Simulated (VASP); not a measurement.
# Cr (Pm-3m) in VASP: further runs

Runs on Cr. Level: r2SCAN. Tasks: single point.

Program: VASP 6.6.1. These are calculated values, not measurements. Logs are shortened: lines on timing, memory, paths and dates and some standing lists are left out, and cuts for length are marked.

### 1 The cell of the first run

It takes space group Pm-3m (No. 221, cubic). Conventional cell: a = 2.318 Å, b = 2.318 Å, c = 2.318 Å, α = 90.00°, β = 90.00°, γ = 90.00°. Within 3.1 Å of Cr (site symmetry m-3m) lie 6 Cr at 2.32 Å.

This isn't the form of Cr at room conditions, which is bcc.

### 2 Single point, r2SCAN

POSCAR reads:

```
Cr
1.0
    2.3176627286      0.0000000000      0.0000000000
    0.0000000000      2.3176627286      0.0000000000
    0.0000000000      0.0000000000      2.3176627286
Cr
1
Direct
    0.0000000000      0.0000000000      0.0000000000
```

INCAR.step1 reads:

```
SYSTEM = Cr
PREC     = Accurate       ! precision mode
ENCUT    = 550            ! plane-wave cutoff, eV
ISMEAR   = -1             ! smearing method
SIGMA    = 0.1            ! smearing width, eV
LREAL    = .False.        ! projectors in reciprocal space
LASPH    = .True.         ! aspherical terms in the spheres
NELM     = 120            ! most SCF steps
NBANDS   = 12             ! bands
GGA      = PE             ! functional
ALGO     = Normal         ! electronic algorithm
EDIFF    = 1E-5           ! SCF threshold, eV
LWAVE    = .True.         ! write WAVECAR
LCHARG   = .False.        ! write CHGCAR
GGA_COMPAT= .False.
```

INCAR.step2 reads:

```
SYSTEM = Cr
PREC     = Accurate       ! precision mode
ENCUT    = 550            ! plane-wave cutoff, eV
EDIFF    = 1E-6           ! SCF threshold, eV
ISMEAR   = -1             ! smearing method
SIGMA    = 0.1            ! smearing width, eV
LREAL    = .False.        ! projectors in reciprocal space
LASPH    = .True.         ! aspherical terms in the spheres
NELM     = 120            ! most SCF steps
ALGO     = Normal         ! electronic algorithm
ISIF     = 2              ! what is computed and relaxed
LWAVE    = .False.        ! write WAVECAR
LCHARG   = .False.        ! write CHGCAR
METAGGA  = R2SCAN         ! meta-GGA
LMIXTAU  = .True.       
NBANDS   = 12             ! bands
ISTART   = 1            
GGA_COMPAT= .False.
```

KPOINTS reads:

```
Automatic mesh
0
Gamma
  22 22 22
  0 0 0
```

Potentials or basis: VASP PAW PBE potentials, release 64 (Cr_pv).

The run is started by

```bash
cat potpaw_PBE.64/Cr_pv/POTCAR > POTCAR
cp INCAR.step1 INCAR
mpirun -np 1 vasp_std > vasp.out
cp INCAR.step2 INCAR
mpirun -np 1 vasp_std > vasp.out
```

OUTCAR:

```text
SYSTEM = Cr
   PREC = Accurate
   ENCUT = 550
   EDIFF = 1E-6
   ISMEAR = -1
   LREAL = .False.
   LASPH = .True.
   NELM = 120
   ISIF = 2
   METAGGA = R2SCAN
   ISTART = 1

 ion  position               nearest neighbor table
   1  0.000  0.000  0.000-

  LATTYP: Found a simple cubic cell.
 ALAT       =     2.3176627286

  Lattice vectors:

 A1 = (   2.3176627286,   0.0000000000,   0.0000000000)
 A2 = (   0.0000000000,   2.3176627286,   0.0000000000)
 A3 = (   0.0000000000,   0.0000000000,   2.3176627286)

Analysis of symmetry for initial positions (statically):
=====================================================================
 Subroutine PRICEL returns:
 Original cell was already a primitive cell.

 Routine SETGRP: Setting up the symmetry group for a
 simple cubic supercell.

 Subroutine GETGRP returns: Found 48 space group operations
 (whereof 48 operations were pure point group operations)
 out of a pool of 48 trial point group operations.

The static configuration has the point symmetry O_h .

Analysis of symmetry for dynamics (positions and initial velocities):
=====================================================================
 Subroutine PRICEL returns:
 Original cell was already a primitive cell.

 Routine SETGRP: Setting up the symmetry group for a
 simple cubic supercell.

 Subroutine GETGRP returns: Found 48 space group operations
 (whereof 48 operations were pure point group operations)
 out of a pool of 48 trial point group operations.

The dynamic configuration has the point symmetry O_h .

 Subroutine INISYM returns: Found 48 space group operations
 (whereof 48 operations are pure point group operations),
 and found     1 'primitive' translations

----------------------------------------------------------------------------------------

                                     Primitive cell

  volume of cell :      12.4495

  direct lattice vectors                    reciprocal lattice vectors
     2.317662729  0.000000000  0.000000000     0.431469164  0.000000000  0.000000000
     0.000000000  2.317662729  0.000000000     0.000000000  0.431469164  0.000000000
     0.000000000  0.000000000  2.317662729     0.000000000  0.000000000  0.431469164

  length of vectors
     2.317662729  2.317662729  2.317662729     0.431469164  0.431469164  0.431469164

  position of ions in fractional coordinates (direct lattice)
     0.000000000  0.000000000  0.000000000

  ion indices of the primitive-cell ions
   primitive index   ion index
                 1           1

----------------------------------------------------------------------------------------

 KPOINTS: Automatic mesh

Automatic generation of k-mesh.
 Grid dimensions read from file:
 generate k-points for:   22   22   22

 Generating k-lattice:

  Cartesian coordinates                     Fractional coordinates (reciprocal lattice)
     0.019612235  0.000000000  0.000000000     0.045454545  0.000000000  0.000000000
     0.000000000  0.019612235  0.000000000     0.000000000  0.045454545  0.000000000
     0.000000000  0.000000000  0.019612235     0.000000000  0.000000000  0.045454545

  Length of vectors
     0.019612235  0.019612235  0.019612235

  Shift w.r.t. Gamma in fractional coordinates (k-lattice)
     0.000000000  0.000000000  0.000000000

 Subroutine IBZKPT returns following result:
 ===========================================

 Found    364 irreducible k-points:

 Following reciprocal coordinates:
            Coordinates               Weight
  0.000000  0.000000  0.000000      1.000000
  0.045455  0.000000  0.000000      6.000000
  0.090909  0.000000  0.000000      6.000000
  0.136364  0.000000  0.000000      6.000000
  0.181818  0.000000  0.000000      6.000000
  0.227273  0.000000  0.000000      6.000000
[... 16 lines left out ...]
  0.500000  0.045455  0.000000     12.000000
  0.090909  0.090909  0.000000     12.000000
 [... further k-points ...]
   k-points           NKPTS =    364   k-points in BZ     NKDIM =    364   number of bands    NBANDS=     12
   number of dos      NEDOS =    301   number of ions     NIONS =      1
   total plane-waves  NPLWV =   5832
   dimension x,y,z NGX =    18 NGY =   18 NGZ =   18
   dimension x,y,z NGXF=    36 NGYF=   36 NGZF=   36
   ions per type =               1
   NGX,Y,Z   is equivalent  to a cutoff of  12.91, 12.91, 12.91 a.u.
   NGXF,Y,Z  is equivalent  to a cutoff of  25.82, 25.82, 25.82 a.u.
 SYSTEM =  Cr
   PREC   = accura    normal or accurate (medium, high low for compatibility)
   ISTART =      1    job   : 0-new  1-cont  2-samecut
   ICHARG =      0    charge: 1-file 2-atom 10-const
   ISPIN  =      1    spin polarized calculation?
   LNONCOLLINEAR =      F non collinear calculations
   LSORBIT =      F    spin-orbit coupling
   LASPH  =      T    aspherical Exc in radial PAW
   ENCUT  =  550.0 eV  40.42 Ry    6.36 a.u.   4.43  4.43  4.43*2*pi/ulx,y,z
   NELM   =    120;   NELMIN=  2; NELMDL=  0     # of ELM steps
   EDIFF  = 0.1E-05   stopping-criterion for ELM
   LREAL  =      F    real-space projection
   EDIFFG = 0.1E-04   stopping-criterion for IOM
   NSW    =      0    number of steps for IOM
   IBRION =     -1    ionic relax: 0-MD 1-quasi-New 2-CG
   NFREE  =      0    steps in history (QN), initial steepest desc. (CG)
   ISIF   =      2    stress and relaxation
   ISYM   =      2    0-nonsym 1-usesym 2-fastsym
   POTIM  = 0.5000    time-step for ionic-motion
   TEBEG  =    0.0;   TEEND  =   0.0 temperature during run
   PSTRESS=    0.0 pullay stress
   NELECT =      12.0000    total number of electrons
   NUPDOWN=      -1.0000    fix difference up-down
   EMIN   =  10.00;   EMAX   =-10.00  energy-range for DOS
   EFERMI =   0.00;   METHOD = LEGACY
   ISMEAR =    -1;   SIGMA  =   0.10  broadening in eV -4-tet -1-fermi 0-gaus
   EFERMI_NEDOS =   21; number of points for ismear=-14 and -15
   IALGO  =     38    algorithm
   IMIX   =      4    mixing-type and parameters
     AMIX     =   0.40;   BMIX     =  1.00
     AMIX_MAG =   1.60;   BMIX_MAG =  1.00
  volume/ion in A,a.u.               =      12.45        84.01
  Fermi-wavevector in a.u.,A,eV,Ry     =   1.617155  3.055980 35.581829  2.615191
  Thomas-Fermi vector in A             =   2.711626
   LORBIT       =      0    0 simple, 1 ext, 2 COOP (PROOUT), +10 PAW based schemes
   METAGGA = R2SCAN    functional components
   LHFCALC =     F    Hartree Fock is set to
   AEXX    =    0.0000 exact exchange contribution
   IVDW    =     0    specifies the selected vdW correction
   LEPSILON=     F    determine dielectric tensor
   LRPA    =     F    only Hartree local field effects (RPA)
 non-spin polarized calculation
  energy-cutoff  :      550.00
  volume of cell :       12.45
 maximum number of plane-waves:       377
 NGX is ok and might be reduce to    18

 number of electron      11.9999991 magnetization

 Free energy of the ion-electron system (eV)
  ---------------------------------------------------
  ext. energy  EPLUGINS =         0.00000000
  ---------------------------------------------------
  free energy    TOTEN  =       -13.74689037 eV

  energy without entropy =      -13.70660061  energy(sigma->0) =      -13.72674549

 E-fermi :  10.0519     XC(G=0): -14.3084

 val. band max:       10.0509747506   @ k =   0.4545   0.2727   0.0000
 cond. band min:      10.0519796750   @ k =   0.5000   0.2727   0.0455
 fundamental gap:      0.0010049244
 Fermi energy:        10.0519266760

 k-point     1 :       0.0000    0.0000    0.0000
  band No.  band energies     occupation
      1     -34.0803      2.00000
      2     -34.0803      2.00000
      3     -34.0803      2.00000
      4       2.0408      2.00000
      5       6.4268      2.00000
      6       6.4268      2.00000
      7      12.8371      0.00000
      8      12.8372      0.00000
      9      12.8372      0.00000
     10      13.7509      0.00000
     11      31.0267      0.00000
     12      31.0267      0.00000

 k-point     2 :       0.0455    0.0000    0.0000
  band No.  band energies     occupation
      1     -34.1051      2.00000
      2     -34.0782      2.00000
      3     -34.0782      2.00000
      4       2.1120      2.00000
      5       6.4424      2.00000
      6       6.4792      2.00000
      7      12.7876      0.00000
      8      12.7876      0.00000
      9      12.8409      0.00000
     10      13.7506      0.00000
     11      30.2739      0.00000
     12      31.1339      0.00000

 k-point     3 :       0.0909    0.0000    0.0000
  band No.  band energies     occupation
      1     -34.1773      2.00000
      2     -34.0722      2.00000
      3     -34.0721      2.00000
      4       2.3219      2.00000
      5       6.4883      2.00000
      6       6.6341      2.00000
      7      12.6453      0.00000
      8      12.6453      0.00000
      9      12.8517      0.00000
     10      13.7499      0.00000
     11      28.6917      0.00000
     12      31.4497      0.00000
[... 286 lines left out ...]
 k-point    23 :       0.5000    0.0455    0.0000
  band No.  band energies     occupation
      1     -35.2460      2.00000
      2     -34.0002      2.00000
      3     -33.9750      2.00000
      4       6.6966      2.00000
      5       7.3063      2.00000
      6       8.8481      1.99999
      7      10.7515      0.00183
      8      10.9747      0.00020
      9      12.9810      0.00000
     10      13.7091      0.00000
     11      17.8334      0.00000
     12      31.9226      0.00000

 k-point    24 :       0.0909    0.0909    0.0000
  band No.  band energies     occupation
      1     -34.1751      2.00000
      2     -34.1623      2.00000
      3     -34.0640      2.00000
      4       2.5984      2.00000
      5       6.6212      2.00000
      6       6.7713      2.00000
      7      12.4451      0.00000
      8      12.6262      0.00000
      9      12.6987      0.00000
     10      13.7500      0.00000
     11      28.8413      0.00000
     12      29.1840      0.00000

 [... further k-points ...]

------------------------ aborting loop because EDIFF is reached ----------------------------------------

  FORCE on cell =-STRESS in cart. coord.  units (eV):
  Direction    XX          YY          ZZ          XY          YZ          ZX
  --------------------------------------------------------------------------------------
  -------------------------------------------------------------------------------------
  Total        0.1293567      0.1293567      0.1293567      0.0000000      0.0000000      0.0000000
  in kB       16.6474865     16.6474865     16.6474865      0.0000000      0.0000000      0.0000000
  external PRESSURE =      16.6474865 kB  Pullay stress =       0.0000000 kB

 VOLUME and BASIS-vectors are now :
 -----------------------------------------------------------------------------
  energy-cutoff  :      550.00
  volume of cell :       12.45
      direct lattice vectors                 reciprocal lattice vectors
     2.317662729  0.000000000  0.000000000     0.431469164  0.000000000  0.000000000
     0.000000000  2.317662729  0.000000000     0.000000000  0.431469164  0.000000000
     0.000000000  0.000000000  2.317662729     0.000000000  0.000000000  0.431469164

 POSITION                                       TOTAL-FORCE (eV/Angst)
 -----------------------------------------------------------------------------------
      0.00000      0.00000      0.00000         0.000000      0.000000      0.000000
 -----------------------------------------------------------------------------------
    total drift:                               -0.000000      0.000000      0.000000

  FREE ENERGIE OF THE ION-ELECTRON SYSTEM (eV)
  ---------------------------------------------------
  free  energy   TOTEN  =       -13.7468903678 eV

  energy  without entropy=      -13.7066006127  energy(sigma->0) =      -13.72674549
```

It took 94 s on 1 thread of Intel Xeon 8481C, shared host; peak memory 0.17 GiB.

Results:

| Quantity | Value |
| --- | --- |
| Free energy | -13.7469 eV |
| Pressure | 1.7 GPa |
| Band gap on the k mesh | zero (bands 6 and 7 overlap by 2.01 eV) |

Caveat: the PAW data sets were made with another functional, which shifts forces and pressure a little; the run has no spin polarisation. Spin polarisation is off, so any magnetic state and its effect on volume and gap are missing.

### 3 Single point, r2SCAN, collinear spin, antiferromagnetic start (14.13 Å³/atom)

POSCAR reads:

```
Cr
1.0
    0.0000000000      2.4177606029      2.4177606029
    2.4177606029      0.0000000000      2.4177606029
    2.4177606029      2.4177606029      0.0000000000
Cr
2
Direct
    1.0000000000      0.0000000000      0.0000000000
    0.5000000000      0.5000000000      0.5000000000
```

INCAR.step1 reads:

```
PREC = Accurate
ENCUT = 550
ISMEAR = -1
SIGMA = 0.05
LREAL = False
LASPH = True
NELM = 200
ISPIN = 2
MAGMOM = 3.171 -3.171
LMAXMIX = 4
NBANDS = 23
GGA = PE
ALGO = Normal
EDIFF = 1E-5
LWAVE = True
LCHARG = False
GGA_COMPAT = False
```

INCAR.step2 reads:

```
PREC = Accurate
ENCUT = 550
EDIFF = 1E-6
ISMEAR = -1
SIGMA = 0.05
LREAL = False
LASPH = True
NELM = 200
ALGO = Normal
ISIF = 2
LWAVE = False
LCHARG = False
ISPIN = 2
MAGMOM = 3.171 -3.171
LORBIT = 11
LMAXMIX = 4
METAGGA = R2SCAN
LMIXTAU = True
NBANDS = 23
ISTART = 1
GGA_COMPAT = False
```

KPOINTS reads:

```
Automatic mesh
0
Gamma
  12 12 12
```

Potentials or basis: VASP PAW PBE potentials, release 64 (Cr_pv).

The run is started by

```bash
cat potpaw_PBE.64/Cr_pv/POTCAR > POTCAR
cp INCAR.step1 INCAR
mpirun -np 1 vasp_std > vasp.out
cp INCAR.step2 INCAR
mpirun -np 1 vasp_std > vasp.out
```

Run time: 7.1 min. Hardware: 1 thread of AMD EPYC 7R13 (Zen 3), shared host; peak memory 0.19 GiB.

It converged, with:

```
Free energy                                           : -28.0579 eV
Pressure                                              : 9.0 GPa
Band gap on the k mesh                                : zero (filled and empty bands overlap)
Net moment                                            : 0.00 μB per cell
Site moments                                          : Cr +3.07, -3.07 μB
Valence electrons inside the program's atomic spheres : Cr 11.20
```

Levels at points of the mesh, in eV from the Fermi level:
Spin up:
```csv
k point,band 10,band 11,band 12,band 13,band 14,band 15
"(0.00, 0.00, 0.00)",-2.61,-2.61,-2.61,1.94,3.59,3.59
"(0.50, 0.00, 0.00)",-1.76,-0.64,-0.64,1.11,1.11,1.15
"(0.50, 0.50, 0.00)",-1.05,-0.99,-0.38,-0.38,1.95,3.38
```
Spin down:
| k point | band 9 | band 10 | band 11 | band 12 | band 13 | band 14 | band 15 | band 16 |
| --- | --- | --- | --- | --- | --- | --- | --- | --- |
| (0.00, 0.00, 0.00) | -2.82 | -2.61 | -2.61 | -2.61 | 1.94 | 3.59 | 3.59 | 3.59 |
| (0.50, 0.00, 0.00) | -1.76 | -1.76 | -0.64 | -0.64 | 1.11 | 1.11 | 1.15 | 2.02 |
| (0.50, 0.50, 0.00) | -2.14 | -1.05 | -0.99 | -0.38 | -0.38 | 1.95 | 3.38 | 3.38 |

Caveat: the cell stands under pressure; the antiferromagnetic order is the one typed at the start, and another may lie lower; the PAW data sets were made with another functional, which shifts forces and pressure a little.

### 4 Single point, r2SCAN, collinear spin, antiferromagnetic start (14.78 Å³/atom)

POSCAR reads:

```
Cr
1.0
    0.0000000000      2.4538519030      2.4538519030
    2.4538519030      0.0000000000      2.4538519030
    2.4538519030      2.4538519030      0.0000000000
Cr
2
Direct
    1.0000000000      0.0000000000      0.0000000000
    0.5000000000      0.5000000000      0.5000000000
```

INCAR.step1 reads:

```
  PREC = Accurate
  ENCUT = 550
  ISMEAR = -1
  SIGMA = 0.05
  LREAL = F
  LASPH = T
  NELM = 200
  ISPIN = 2
  MAGMOM = 3.171 -3.171
  LMAXMIX = 4
  NBANDS = 23
  GGA = PE
  ALGO = Normal
  EDIFF = 1E-5
  LWAVE = T
  LCHARG = F
  GGA_COMPAT = F
```

INCAR.step2 reads:

```
  PREC = Accurate
  ENCUT = 550
  EDIFF = 1E-6
  ISMEAR = -1
  SIGMA = 0.05
  LREAL = F
  LASPH = T
  NELM = 200
  ALGO = Normal
  ISIF = 2
  LWAVE = F
  LCHARG = T
  ISPIN = 2
  MAGMOM = 3.171 -3.171
  LORBIT = 11
  LMAXMIX = 4
  METAGGA = R2SCAN
  LMIXTAU = T
  LELF = T
  LVHAR = T
  NBANDS = 23
  ISTART = 1
  GGA_COMPAT = F
```

KPOINTS is that of step 3.

The run is started by

```bash
cat potpaw_PBE.64/Cr_pv/POTCAR > POTCAR
cp INCAR.step1 INCAR
mpirun -np 1 vasp_std > vasp.out
cp INCAR.step2 INCAR
mpirun -np 1 vasp_std > vasp.out
```

Wall time 7.1 min (1 thread of AMD EPYC 7R13 (Zen 3), shared host); peak memory 0.19 GiB.

It converged, with:

| Property | Result |
| --- | --- |
| Free energy | -28.1165 eV |
| Pressure | 5.5 GPa |
| Band gap on the k mesh | zero (filled and empty bands overlap) |
| Net moment | 0.00 μB per cell |
| Site moments | Cr +3.21, -3.21 μB |
| Valence electrons inside the program's atomic spheres | Cr 11.13 |

Levels at points of the mesh, in eV from the Fermi level:
Spin up:
```tsv
k point	band 10	band 11	band 12	band 13	band 14	band 15
(0.00, 0.00, 0.00)	-2.46	-2.46	-2.46	1.94	3.59	3.59
(0.50, 0.00, 0.00)	-1.75	-0.68	-0.68	0.99	1.28	1.28
(0.50, 0.50, 0.00)	-1.06	-0.90	-0.43	-0.43	1.95	3.43
```
Spin down:
```csv
k point,band 10,band 11,band 12,band 13,band 14,band 15
"(0.00, 0.00, 0.00)",-2.46,-2.46,-2.46,1.94,3.59,3.59
"(0.50, 0.00, 0.00)",-1.75,-0.68,-0.68,0.99,1.28,1.28
"(0.50, 0.50, 0.00)",-1.06,-0.90,-0.43,-0.43,1.95,3.43
```

Caveat: the cell stands under pressure; the antiferromagnetic order is the one typed at the start, and another may lie lower; the PAW data sets were made with another functional, which shifts forces and pressure a little.

(Part 1 of 2 ends here.)

The gap in the log of VASP goes by the Fermi energy; the results here count the filled bands.